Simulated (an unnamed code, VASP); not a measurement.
One calculation of Ti, two programs

```xyz
1
Lattice="0.0000 1.9995 1.9995 1.9995 0.0000 1.9995 1.9995 1.9995 0.0000" Properties=species:S:1:pos:R:3 pbc="T T T"
Ti    0.0000    0.0000    0.0000
```

Alike in both runs: task single point; functional PBE; k mesh 20 × 20 × 20; occupations gaussian, width 0.15 eV; no spin polarisation.

```csv
,VASP,unnamed code
version,VASP 6.6.1,unnamed code
potentials or method,"VASP PAW PBE potentials, release 64 (Ti_sv)","scalar-relativistic, plane waves, PAW"
plane-wave cutoff (eV),520,520
valence electrons in the cell,12,12
```

|  | VASP | unnamed code | unnamed code less VASP |
| --- | --- | --- | --- |
| gap on the k mesh at the Fermi level (eV) | none | none | - |
| pressure (GPa) | 10.0 | 10.4 | +0.42 |

A gap of «none» marks a metal or a gap that the smearing closes.

How long it took:

- unnamed code: 7.7 s of wall time on 1 thread of an Arm Neoverse N1, started by `dft run input.yaml --threads 1 --pin off --max-ram 2048MiB --backend cpu --events-out ev --progress --plain --runs-dir out`.

Each run was timed once on a shared host, so it is rough. A run may also have computed things that aren't shown. The unnamed code was a development build.
